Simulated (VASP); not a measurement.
# Zr2ZnN2 in VASP: further runs

The runs below take Zr2ZnN2 through single point, with PBE.

Everything below comes from runs of VASP 6.6.1. Logs are shortened: lines on timing, memory, paths and dates and some standing lists are left out, and cuts for length are marked.

## Step 1: The cell of the first run

The structure is orthorhombic, space group Cmmm (No. 65). The conventional cell has a = 4.394 Å, b = 5.152 Å, c = 6.734 Å, α = 90.00°, β = 90.00°, γ = 90.00°. Within 3.0 Å of Zr (site symmetry mm2) lie 4 N at 2.20 Å and 1 Zr at 2.80 Å and 2 Zn at 2.95 Å. Within 3.9 Å of Zn (site symmetry mmm) lie 8 Zr at 2.95 to 3.24 Å and 4 Zn at 3.39 Å and 8 N at 3.77 Å. N (site symmetry 2/m) has 4 Zr at 2.20 Å and 4 N at 2.20 to 2.58 Å within 2.9 Å.

## Step 2: Single point, PBE

File INCAR:

```
SYSTEM = Zr2ZnN2
  ALGO = Normal
  EDIFF = 1E-6
  ENCUT = 520
  GGA = PE
  ISIF = 2
  ISMEAR = 0
  LASPH = .True.
  LCHARG = .True.
  LELF = .True.
  LREAL = .False.
  LVHAR = .True.
  LWAVE = .False.
  NBANDS = 31
  NELM = 60
  PREC = Accurate
  SIGMA = 0.1
```

File KPOINTS:

```
k-points
0
Gamma
  12 12 6
  0 0 0
```

File POSCAR:

```
Zr2ZnN2
1.0
    2.1969637117     -2.5758939427      0.0000000000
    2.1969637117      2.5758939427      0.0000000000
    0.0000000000      0.0000000000      6.7336398593
Zr Zn N
2 1 2
Direct
    0.0000000000      0.0000000000      0.2923355527
    0.0000000000      0.0000000000      0.7076644473
    0.5000000000      0.5000000000      0.0000000000
    0.5000000000      0.0000000000      0.5000000000
    0.0000000000      0.5000000000      0.5000000000
```

Potentials or basis: VASP PAW PBE potentials, release 64 (Zr_sv, Zn, N).

Launch:

```sh
cat potpaw_PBE.64/Zr_sv/POTCAR potpaw_PBE.64/Zn/POTCAR potpaw_PBE.64/N/POTCAR > POTCAR
mpirun -np 1 vasp_std > vasp.out
```

OUTCAR:

```text
SYSTEM = Zr2ZnN2
   EDIFF = 1E-6
   ENCUT = 520
   GGA = PE
   ISIF = 2
   ISMEAR = 0
   LASPH = .True.
   LREAL = .False.
   NELM = 60
   PREC = Accurate

 ion  position               nearest neighbor table
   1  0.000  0.000  0.292-   4 2.20   5 2.20   5 2.20   4 2.20   2 2.80   3 2.95   3 2.95   3 3.24
                             3 3.24
   2  0.000  0.000  0.708-   4 2.20   5 2.20   5 2.20   4 2.20   1 2.80   3 2.95   3 2.95   3 3.24
                             3 3.24
   3  0.500  0.500  0.000-   1 2.95   2 2.95   1 2.95   2 2.95   1 3.24   2 3.24   1 3.24   2 3.24

   4  0.500  0.000  0.500-   1 2.20   2 2.20   1 2.20   2 2.20
   5  0.000  0.500  0.500-   1 2.20   2 2.20   1 2.20   2 2.20

  LATTYP: Found a base centered orthorhombic cell.
 ALAT       =     4.3939274234
 B/A-ratio  =     1.1724790578
 C/A-ratio  =     1.5324877292

  Lattice vectors:

 A1 = (   2.1969637117,  -2.5758939427,   0.0000000000)
 A2 = (   2.1969637117,   2.5758939427,   0.0000000000)
 A3 = (   0.0000000000,   0.0000000000,   6.7336398593)

Analysis of symmetry for initial positions (statically):
=====================================================================
 Subroutine PRICEL returns:
 Original cell was already a primitive cell.

 Routine SETGRP: Setting up the symmetry group for a
 base centered orthorhombic supercell.

 Subroutine GETGRP returns: Found  8 space group operations
 (whereof  8 operations were pure point group operations)
 out of a pool of  8 trial point group operations.

The static configuration has the point symmetry D_2h.

Analysis of symmetry for dynamics (positions and initial velocities):
=====================================================================
 Subroutine PRICEL returns:
 Original cell was already a primitive cell.

 Routine SETGRP: Setting up the symmetry group for a
 base centered orthorhombic supercell.

 Subroutine GETGRP returns: Found  8 space group operations
 (whereof  8 operations were pure point group operations)
 out of a pool of  8 trial point group operations.

The dynamic configuration has the point symmetry D_2h.

 Subroutine INISYM returns: Found  8 space group operations
 (whereof  8 operations are pure point group operations),
 and found     1 'primitive' translations

----------------------------------------------------------------------------------------

                                     Primitive cell

  volume of cell :      76.2133

  direct lattice vectors                    reciprocal lattice vectors
     2.196963712 -2.575893943  0.000000000     0.227586827 -0.194107371  0.000000000
     2.196963712  2.575893943  0.000000000     0.227586827  0.194107371  0.000000000
     0.000000000  0.000000000  6.733639859     0.000000000  0.000000000  0.148508091

[... 96 lines left out ...]
   ISYM   =      2    0-nonsym 1-usesym 2-fastsym
   POTIM  = 0.5000    time-step for ionic-motion
   TEBEG  =    0.0;   TEEND  =   0.0 temperature during run
   PSTRESS=    0.0 pullay stress
   NELECT =      46.0000    total number of electrons
   NUPDOWN=      -1.0000    fix difference up-down
   EMIN   =  10.00;   EMAX   =-10.00  energy-range for DOS
   EFERMI =   0.00;   METHOD = LEGACY
   ISMEAR =     0;   SIGMA  =   0.10  broadening in eV -4-tet -1-fermi 0-gaus
   EFERMI_NEDOS =   21; number of points for ismear=-14 and -15
   IALGO  =     38    algorithm
   IMIX   =      4    mixing-type and parameters
     AMIX     =   0.40;   BMIX     =  1.00
     AMIX_MAG =   1.60;   BMIX_MAG =  1.00
  volume/ion in A,a.u.               =      15.24       102.86
  Fermi-wavevector in a.u.,A,eV,Ry     =   1.383515  2.614464 26.043097  1.914114
  Thomas-Fermi vector in A             =   2.508106
   LORBIT       =      0    0 simple, 1 ext, 2 COOP (PROOUT), +10 PAW based schemes
   GGA     = PE    functional components
   LHFCALC =     F    Hartree Fock is set to
   AEXX    =    0.0000 exact exchange contribution
   IVDW    =     0    specifies the selected vdW correction
   LEPSILON=     F    determine dielectric tensor
   LRPA    =     F    only Hartree local field effects (RPA)
 non-spin polarized calculation
 Gauss-broadening in eV      SIGMA  =   0.10
  energy-cutoff  :      520.00
  volume of cell :       76.21
 maximum number of plane-waves:      2068
 NGX is ok and might be reduce to    28
   NGX = 13   NGY = 13   NGZ = 25

 number of electron      46.0000007 magnetization

 Free energy of the ion-electron system (eV)
  ---------------------------------------------------
  ext. energy  EPLUGINS =         0.00000000
  ---------------------------------------------------
  free energy    TOTEN  =       -36.94243841 eV

  energy without entropy =      -36.93036068  energy(sigma->0) =      -36.93639955

 E-fermi :   6.8832     XC(G=0): -11.2606

 val. band max:        6.8828168371   @ k =  -0.2500   0.1667   0.1667
 cond. band min:       6.8914911666   @ k =   0.3333   0.3333   0.3333
 fundamental gap:      0.0086743295
 Fermi energy:         6.8832445839

 k-point     1 :       0.0000    0.0000    0.0000
  band No.  band energies     occupation
      1     -42.0617      2.00000
      2     -41.9405      2.00000
      3     -20.7881      2.00000
      4     -20.0066      2.00000
      5     -19.9984      2.00000
      6     -19.8528      2.00000
[... 805 lines left out ...]
     30      11.6727      0.00000
     31      12.3169      0.00000

 [... further k-points ...]

------------------------ aborting loop because EDIFF is reached ----------------------------------------

  FORCE on cell =-STRESS in cart. coord.  units (eV):
  Direction    XX          YY          ZZ          XY          YZ          ZX
  --------------------------------------------------------------------------------------
  -------------------------------------------------------------------------------------
  Total        0.0542449      0.0511247      0.0895344      0.0000000      0.0000000      0.0000000
  in kB        1.1403519      1.0747575      1.8822168      0.0000000      0.0000000      0.0000000
  external PRESSURE =       1.3657754 kB  Pullay stress =       0.0000000 kB

 VOLUME and BASIS-vectors are now :
 -----------------------------------------------------------------------------
  energy-cutoff  :      520.00
  volume of cell :       76.21
      direct lattice vectors                 reciprocal lattice vectors
     2.196963712 -2.575893943  0.000000000     0.227586827 -0.194107371  0.000000000
     2.196963712  2.575893943  0.000000000     0.227586827  0.194107371  0.000000000
     0.000000000  0.000000000  6.733639859     0.000000000  0.000000000  0.148508091

 POSITION                                       TOTAL-FORCE (eV/Angst)
 -----------------------------------------------------------------------------------
      0.00000      0.00000      1.96848        -0.000000      0.000000     -0.018491
      0.00000      0.00000      4.76516        -0.000000      0.000000      0.018491
      2.19696      0.00000      0.00000         0.000000     -0.000000      0.000000
      1.09848     -1.28795      3.36682         0.000000      0.000000      0.000000
      1.09848      1.28795      3.36682         0.000000      0.000000      0.000000
 -----------------------------------------------------------------------------------
    total drift:                                0.000000      0.000000      0.000000

  FREE ENERGIE OF THE ION-ELECTRON SYSTEM (eV)
  ---------------------------------------------------
  free  energy   TOTEN  =       -36.9424384108 eV

  energy  without entropy=      -36.9303606821  energy(sigma->0) =      -36.93639955
```

Wall time 3.8 min (1 thread of AMD EPYC 9R45 (Zen 5), shared host); peak memory 0.44 GiB.

Results:

| Quantity | Value |
| --- | --- |
| Free energy | -36.9424 eV |
| Pressure | 0.1 GPa |
| Largest force | 0.018 eV/Å |
| Band gap on the k mesh | zero (bands 23 and 24 overlap by 1.83 eV) |

Forces in eV/Å, atoms in the order of the input:
```
Zr   0.000  0.000 -0.018
Zr   0.000  0.000  0.018
Zn   0.000  0.000  0.000
N    0.000  0.000  0.000
N    0.000  0.000  0.000
```

## Step 3: Single point, PBE

File INCAR:

```
PREC = Accurate ; ENCUT = 520
EDIFF = 1E-6 ; ISMEAR = 0
SIGMA = 0.2 ; LREAL = F
LASPH = T ; NELM = 100
ALGO = Normal ; ISIF = 2
LWAVE = F ; LCHARG = F
GGA = PE ; NBANDS = 57
```

File KPOINTS:

```
Automatic mesh
0
Gamma
  6 6 2
```

File POSCAR:

```
Zr2ZnN2
1.0
    3.3923621108     -0.2310371669      0.0013115909
   -0.2364538796      3.3930497306     -0.0003952312
    0.0076415858     -0.0092766193     13.2454213160
Zr Zn N
4 2 4
Direct
    0.5002049059      0.4997559212      0.1449677055
    0.5002755486      0.4998032242      0.6449763191
    0.4997966138      0.5002579581      0.3550259824
    0.4997350882      0.5001959839      0.8550320654
    0.9999608953     -0.0000185168      0.9999926391
    0.0000466051      0.0000093834      0.5000024565
   -0.0000065849      0.5000142299      0.2499964487
    0.0000005388      0.4999951092      0.7500022528
    0.4999912297      0.9999961976      0.2499968173
    0.4999951594      0.9999905095      0.7500073133
```

Potentials or basis: VASP PAW PBE potentials, release 64 (Zr_sv, Zn, N).

Launch:

```sh
cat potpaw_PBE.64/Zr_sv/POTCAR potpaw_PBE.64/Zn/POTCAR potpaw_PBE.64/N/POTCAR > POTCAR
mpirun -np 1 vasp_std > vasp.out
```

OUTCAR:

```text
PREC = Accurate
   ENCUT = 520
   EDIFF = 1E-6
   ISMEAR = 0
   LREAL = F
   LASPH = T
   NELM = 100
   ISIF = 2
   GGA = PE

 ion  position               nearest neighbor table
   1  0.500  0.500  0.145-   7 2.20   9 2.20   7 2.20   9 2.20   3 2.78   5 2.95   5 2.95   5 3.20
                             5 3.21   4 3.84
   2  0.500  0.500  0.645-   8 2.20  10 2.20   8 2.20  10 2.20   4 2.78   6 2.95   6 2.95   6 3.20
                             6 3.21   3 3.84
   3  0.500  0.500  0.355-   7 2.20   9 2.20   7 2.20   9 2.20   1 2.78   6 2.95   6 2.95   6 3.20
                             6 3.21   2 3.84
   4  0.500  0.500  0.855-   8 2.20  10 2.20   8 2.20  10 2.20   2 2.78   5 2.95   5 2.95   5 3.20
                             5 3.21   1 3.84
   5  1.000  1.000  1.000-   4 2.95   1 2.95   4 2.95   1 2.95   4 3.20   1 3.20   4 3.21   1 3.21

   6  0.000  0.000  0.500-   2 2.95   3 2.95   3 2.95   2 2.95   3 3.20   2 3.20   2 3.21   3 3.21

   7  1.000  0.500  0.250-   3 2.20   1 2.20   1 2.20   3 2.20
   8  0.000  0.500  0.750-   2 2.20   4 2.20   2 2.20   4 2.20
   9  0.500  1.000  0.250-   1 2.20   3 2.20   3 2.20   1 2.20
  10  0.500  1.000  0.750-   4 2.20   2 2.20   4 2.20   2 2.20

  LATTYP: Found a triclinic cell.
 ALAT       =     3.4002206669
 B/A-ratio  =     1.3138696732
 C/A-ratio  =     3.8954609322
 COS(alpha) =     0.0001169604
 COS(beta)  =     0.0010089142
 COS(gamma) =     0.6566979590

  Lattice vectors:

 A1 = (   3.3923621108,  -0.2310371669,   0.0013115909)
 A2 = (   3.1559082312,   3.1620125637,   0.0009163597)
 A3 = (   0.0076415858,  -0.0092766193,  13.2454213160)

Analysis of symmetry for initial positions (statically):
=====================================================================
 Subroutine PRICEL returns:
 Original cell was already a primitive cell.

 Routine SETGRP: Setting up the symmetry group for a
 triclinic supercell.

 Subroutine GETGRP returns: Found  1 space group operations
 (whereof  1 operations were pure point group operations)
 out of a pool of  2 trial point group operations.

[... 158 lines left out ...]
   IVDW    =     0    specifies the selected vdW correction
   LEPSILON=     F    determine dielectric tensor
   LRPA    =     F    only Hartree local field effects (RPA)
 non-spin polarized calculation
 Gauss-broadening in eV      SIGMA  =   0.20
  energy-cutoff  :      520.00
  volume of cell :      151.74
 maximum number of plane-waves:      4127
 NGX is ok and might be reduce to    28
   NGX = 13   NGY = 13   NGZ = 49

 number of electron      91.9999983 magnetization

 Free energy of the ion-electron system (eV)
  ---------------------------------------------------
  ext. energy  EPLUGINS =         0.00000000
  ---------------------------------------------------
  free energy    TOTEN  =       -73.96657045 eV

  energy without entropy =      -73.89119182  energy(sigma->0) =      -73.92888114

 E-fermi :   6.8994     XC(G=0): -11.2843

 val. band max:        6.8571226983   @ k =   0.3333   0.5000   0.0000
 cond. band min:       6.9008847749   @ k =  -0.0000   0.5000   0.0000
 fundamental gap:      0.0437620767
 Fermi energy:         6.8993678111

 k-point     1 :       0.0000    0.0000    0.0000
  band No.  band energies     occupation
      1     -42.0015      2.00000
      2     -41.9991      2.00000
      3     -41.8765      2.00000
      4     -41.8740      2.00000
      5     -20.7412      2.00000
      6     -20.6990      2.00000
[... 1429 lines left out ...]
     56      10.2400      0.00000
     57      10.7801      0.00000

 [... further k-points ...]

------------------------ aborting loop because EDIFF is reached ----------------------------------------

  FORCE on cell =-STRESS in cart. coord.  units (eV):
  Direction    XX          YY          ZZ          XY          YZ          ZX
  --------------------------------------------------------------------------------------
  -------------------------------------------------------------------------------------
  Total        0.1652130      0.1043294      0.2529905     -0.1166576      0.0252780     -0.0373481
  in kB        1.7444670      1.1016040      2.6713012     -1.2317761      0.2669075     -0.3943547
  external PRESSURE =       1.8391240 kB  Pullay stress =       0.0000000 kB

 VOLUME and BASIS-vectors are now :
 -----------------------------------------------------------------------------
  energy-cutoff  :      520.00
  volume of cell :      151.74
      direct lattice vectors                 reciprocal lattice vectors
     3.392362111 -0.231037167  0.001311591     0.296185634  0.020640482 -0.000156420
    -0.236453880  3.393049731 -0.000395231     0.020167586  0.296125569  0.000195761
     0.007641586 -0.009276619 13.245421316    -0.000028727  0.000006792  0.075497809

 POSITION                                       TOTAL-FORCE (eV/Angst)
 -----------------------------------------------------------------------------------
      1.57981      1.57879      1.92062        -0.000503      0.000582     -0.028861
      1.58386      1.57429      8.54344        -0.001189     -0.000035     -0.029235
      1.57992      1.57864      4.70293         0.000183     -0.000969      0.028860
      1.58354      1.57380     11.32572         0.000962     -0.000324      0.029176
      3.16342      3.15268     13.24624         0.000082      0.000008      0.000590
      0.00398     -0.00462      6.62274        -0.000065      0.000118     -0.000258
      3.27602      1.46322      3.31242         0.000405     -0.000338      0.000171
     -0.11249      1.68955      9.93390         0.000099     -0.000004     -0.000030
      1.46161      3.27520      3.31157        -0.000076      0.000633      0.000141
      1.46544      3.27054      9.93442         0.000102      0.000329     -0.000555
 -----------------------------------------------------------------------------------
    total drift:                                0.000013      0.000012     -0.000051

  FREE ENERGIE OF THE ION-ELECTRON SYSTEM (eV)
  ---------------------------------------------------
  free  energy   TOTEN  =       -73.9665704505 eV

  energy  without entropy=      -73.8911918210  energy(sigma->0) =      -73.92888114
```

stdout:

```text
POSCAR found type information on POSCAR ZrZnN
 POSCAR found :  3 types and      10 ions
 scaLAPACK will be used
 LDA part: xc-table for (Slater+PW92), standard interpolation
 POSCAR, INCAR and KPOINTS ok, starting setup
 FFT: planning ... GRIDC
 FFT: planning ... GRID_SOFT
 FFT: planning ... GRID
 WAVECAR not read
 entering main loop
```

It took 4.6 min on 1 thread of AMD EPYC 9R45 (Zen 5), shared host; peak memory 0.41 GiB.

Results:

```yaml
Free_energy: -73.9666 eV
Pressure: 0.2 GPa
Largest_force: 0.029 eV/Å
Band_gap_on_the_k_mesh: zero (bands 46 and 47 overlap by 1.60 eV)
```

Forces in eV/Å, atoms in the order of the input:
```
Zr  -0.001  0.001 -0.029
Zr  -0.001  0.000 -0.029
Zr   0.000 -0.001  0.029
Zr   0.001  0.000  0.029
Zn   0.000  0.000  0.001
Zn   0.000  0.000  0.000
N    0.000  0.000  0.000
N    0.000  0.000  0.000
N    0.000  0.001  0.000
N    0.000  0.000 -0.001
```

Stress tensor (GPa, compression positive):
```
 0.17 -0.12 -0.04
-0.12  0.11  0.03
-0.04  0.03  0.27
```

(Continued in part 2 of 2.)

The gap in the log of VASP goes by the Fermi energy; the results here count the filled bands.